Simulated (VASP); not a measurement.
# WSeS in VASP: single point with PBEsol

Aim: the single point of WSeS with PBEsol.

Program: VASP 6.6.1. These are calculated values, not measurements. Logs are shortened: lines on timing, memory, paths and dates and some standing lists are left out, and cuts for length are marked.

### Step 1. The cell of the first run

The cell holds a slab with vacuum, 3 atoms: a = 3.225 Å, b = 3.225 Å, c = 26.380 Å, α = 90.00°, β = 90.00°, γ = 120.00°.

### Step 2. Single point, PBEsol

Contents of INCAR:

```
PREC = Accurate
ENCUT = 400
EDIFF = 1E-6
ISMEAR = 0
SIGMA = 0.04
LREAL = False
LASPH = True
NELM = 120
ALGO = Normal
ISIF = 2
LWAVE = False
LCHARG = False
LDIPOL = True
IDIPOL = 3
DIPOL = 0.5 0.5 0.350
GGA = PS
NBANDS = 20
GGA_COMPAT = False
NELMDL = -8
```

Contents of KPOINTS:

```
Automatic mesh
0
Gamma
  12 12 1
```

Contents of POSCAR:

```
WSeS
1.0
    3.2247215591      0.0000000000      0.0000000000
   -1.6123607795      2.7926907903      0.0000000000
    0.0000000000      0.0000000000     26.3800000000
S W Se
1 1 1
Direct
    0.6666666667      0.3333333333      0.2896773162
    0.3333333333      0.6666666667      0.3475644303
    0.6666666667      0.3333333333      0.4119943619
```

Potentials or basis: VASP PAW PBE potentials, release 64 (S, W_sv, Se).

Command:

```sh
> cat potpaw_PBE.64/S/POTCAR potpaw_PBE.64/W_sv/POTCAR potpaw_PBE.64/Se/POTCAR > POTCAR
> mpirun -np 1 vasp_std > vasp.out
```

OUTCAR:

```text
PREC = Accurate
   ENCUT = 400
   EDIFF = 1E-6
   ISMEAR = 0
   LREAL = False
   LASPH = True
   NELM = 120
   ISIF = 2
   GGA = PS
   NELMDL = -8

 ion  position               nearest neighbor table
   1  0.667  0.333  0.290-   2 2.41   2 2.41   2 2.41
   2  0.333  0.667  0.348-   1 2.41   1 2.41   1 2.41   3 2.52   3 2.52   3 2.52
   3  0.667  0.333  0.412-   2 2.52   2 2.52   2 2.52

  LATTYP: Found a hexagonal cell.
 ALAT       =     3.2247215591
 C/A-ratio  =     8.1805512558

  Lattice vectors:

 A1 = (   3.2247215591,   0.0000000000,   0.0000000000)
 A2 = (  -1.6123607795,   2.7926907903,   0.0000000000)
 A3 = (   0.0000000000,   0.0000000000,  26.3800000000)

Analysis of symmetry for initial positions (statically):
=====================================================================
 Subroutine PRICEL returns:
 Original cell was already a primitive cell.

 Routine SETGRP: Setting up the symmetry group for a
 hexagonal supercell.

 Subroutine GETGRP returns: Found  6 space group operations
 (whereof  6 operations were pure point group operations)
 out of a pool of 24 trial point group operations.

The static configuration has the point symmetry C_3v.

Analysis of symmetry for dynamics (positions and initial velocities):
=====================================================================
 Subroutine PRICEL returns:
 Original cell was already a primitive cell.

 Routine SETGRP: Setting up the symmetry group for a
 hexagonal supercell.

 Subroutine GETGRP returns: Found  6 space group operations
 (whereof  6 operations were pure point group operations)
 out of a pool of 24 trial point group operations.

The dynamic configuration has the point symmetry C_3v.

 Subroutine INISYM returns: Found  6 space group operations
 (whereof  6 operations are pure point group operations),
 and found     1 'primitive' translations

----------------------------------------------------------------------------------------

                                     Primitive cell

  volume of cell :     237.5691

  direct lattice vectors                    reciprocal lattice vectors
     3.224721559  0.000000000  0.000000000     0.310104293  0.179038797  0.000000000
    -1.612360779  2.792690790  0.000000000     0.000000000  0.358077594  0.000000000
     0.000000000  0.000000000 26.380000000     0.000000000  0.000000000  0.037907506

  length of vectors
     3.224721559  3.224721559 26.380000000     0.358077594  0.358077594  0.037907506

  position of ions in fractional coordinates (direct lattice)
     0.666666667  0.333333333  0.289677316
     0.333333333  0.666666667  0.347564430
     0.666666667  0.333333333  0.411994362
[... 81 lines left out ...]
   TEBEG  =    0.0;   TEEND  =   0.0 temperature during run
   PSTRESS=    0.0 pullay stress
   NELECT =      26.0000    total number of electrons
   NUPDOWN=      -1.0000    fix difference up-down
   EMIN   =  10.00;   EMAX   =-10.00  energy-range for DOS
   EFERMI =   0.00;   METHOD = LEGACY
   ISMEAR =     0;   SIGMA  =   0.04  broadening in eV -4-tet -1-fermi 0-gaus
   EFERMI_NEDOS =   21; number of points for ismear=-14 and -15
   IALGO  =     38    algorithm
   IMIX   =      4    mixing-type and parameters
     AMIX     =   0.40;   BMIX     =  1.00
     AMIX_MAG =   1.60;   BMIX_MAG =  1.00
  volume/ion in A,a.u.               =      79.19       534.40
  Fermi-wavevector in a.u.,A,eV,Ry     =   0.783074  1.479795  8.343153  0.613204
  Thomas-Fermi vector in A             =   1.886928
   LORBIT       =      0    0 simple, 1 ext, 2 COOP (PROOUT), +10 PAW based schemes
   GGA     = PS    functional components
   LHFCALC =     F    Hartree Fock is set to
   AEXX    =    0.0000 exact exchange contribution
   IVDW    =     0    specifies the selected vdW correction
   LEPSILON=     F    determine dielectric tensor
   LRPA    =     F    only Hartree local field effects (RPA)
 non-spin polarized calculation
 Gauss-broadening in eV      SIGMA  =   0.04
  energy-cutoff  :      400.00
  volume of cell :      237.57
 maximum number of plane-waves:      4356
 NGX is ok and might be reduce to    24
   NGX = 11   NGY = 11   NGZ = 87

 dipolmoment           0.000000      0.000000      0.000017 electrons x Angstroem

 number of electron      26.0000006 magnetization

 dipolmoment           0.000000      0.000000     -0.033527 electrons x Angstroem

 Free energy of the ion-electron system (eV)
  ---------------------------------------------------
  ext. energy  EPLUGINS =         0.00000000
  ---------------------------------------------------
  free energy    TOTEN  =       -24.21062794 eV

  energy without entropy =      -24.21062794  energy(sigma->0) =      -24.21062794

 E-fermi :  -2.3669     XC(G=0):  -3.0082

 val. band max:       -2.6667008304   @ k =   0.3333   0.3333   0.0000
 cond. band min:      -0.9121559554   @ k =   0.3333   0.3333   0.0000
 fundamental gap:      1.7545448751
 Fermi energy:        -2.3668816957

 k-point     1 :       0.0000    0.0000    0.0000
  band No.  band energies     occupation
      1     -76.5793      2.00000
      2     -40.8393      2.00000
      3     -40.6837      2.00000
      4     -40.6837      2.00000
      5     -17.5327      2.00000
      6     -15.9566      2.00000
[... 426 lines left out ...]
     19       4.1793      0.00000
     20       6.5020      0.00000

------------------------ aborting loop because EDIFF is reached ----------------------------------------

 vacuum level on the upper side and lower side of the slab       (xc-potential included)        -0.338         0.321

  FORCE on cell =-STRESS in cart. coord.  units (eV):
  Direction    XX          YY          ZZ          XY          YZ          ZX
  --------------------------------------------------------------------------------------
  -------------------------------------------------------------------------------------
  Total       -0.4352017     -0.4352017      0.1025601     -0.0000000      0.0000000     -0.0000000
  in kB       -2.9350217     -2.9350217      0.6916702     -0.0000000      0.0000000     -0.0000000
  external PRESSURE =      -1.7261244 kB  Pullay stress =       0.0000000 kB

 VOLUME and BASIS-vectors are now :
 -----------------------------------------------------------------------------
  energy-cutoff  :      400.00
  volume of cell :      237.57
      direct lattice vectors                 reciprocal lattice vectors
     3.224721559  0.000000000  0.000000000     0.310104293  0.179038797  0.000000000
    -1.612360779  2.792690790  0.000000000     0.000000000  0.358077594  0.000000000
     0.000000000  0.000000000 26.380000000     0.000000000  0.000000000  0.037907506

 POSITION                                       TOTAL-FORCE (eV/Angst)
 -----------------------------------------------------------------------------------
      1.61236      0.93090      7.64169        -0.000000      0.000000     -0.019209
     -0.00000      1.86179      9.16875         0.000000     -0.000000     -0.038724
      1.61236      0.93090     10.86841        -0.000000      0.000000      0.057933
 -----------------------------------------------------------------------------------
    total drift:                                0.000000      0.000000     -0.000088

  FREE ENERGIE OF THE ION-ELECTRON SYSTEM (eV)
  ---------------------------------------------------
  free  energy   TOTEN  =       -24.2106279360 eV

  energy  without entropy=      -24.2106279360  energy(sigma->0) =      -24.21062794

 vacuum level on the upper side and lower side of the slab         2.454         3.130
```

OSZICAR:

```text
N       E                     dE             d eps       ncg     rms          rms(c)
DAV:   1     0.162490321465E+03    0.16249E+03   -0.11883E+04   920   0.819E+02
DAV:   2    -0.104147541061E+02   -0.17291E+03   -0.16888E+03  1028   0.212E+02
DAV:   3    -0.251623054892E+02   -0.14748E+02   -0.14679E+02  1068   0.619E+01
[... 19 lines left out ...]
DAV:  23    -0.242106119951E+02   -0.93942E-05   -0.35901E-07   816   0.211E-03    0.104E-03
DAV:  24    -0.242106231249E+02   -0.11130E-04   -0.34468E-07   728   0.147E-03    0.581E-04
DAV:  25    -0.242106257827E+02   -0.26579E-05   -0.47500E-08   716   0.588E-04    0.275E-04
DAV:  26    -0.242106275328E+02   -0.17500E-05   -0.43905E-08   668   0.499E-04    0.208E-04
DAV:  27    -0.242106279360E+02   -0.40323E-06   -0.90134E-09   588   0.237E-04
   1 F= -.24210628E+02 E0= -.24210628E+02  d E =-.124892E-27
```

It took 1.9 min on 1 thread of Intel Xeon 8481C, shared host; peak memory 0.34 GiB.

What came out:

| Item | Value |
| --- | --- |
| Free energy | -24.2106 eV |
| Largest force | 0.058 eV/Å |
| Band gap on the k mesh | 1.75 eV |

Forces on the atoms (eV/Å):
```
S    0.000  0.000 -0.019
W    0.000  0.000 -0.039
Se   0.000  0.000  0.058
```

Levels at points of the mesh, in eV from the valence-band top:
| k point | band 11 | band 12 | band 13 | band 14 | band 15 | band 16 |
| --- | --- | --- | --- | --- | --- | --- |
| (0.00, 0.00, 0.00) | -1.27 | -1.27 | -0.08 | 3.00 | 3.00 | 3.29 |
| (0.50, 0.00, 0.00) | -2.12 | -0.98 | -0.92 | 2.72 | 3.05 | 3.90 |

Caveat: the PAW data sets were made with another functional, which shifts forces and pressure a little; spin-orbit coupling is left out, which moves the levels of the heavy elements.
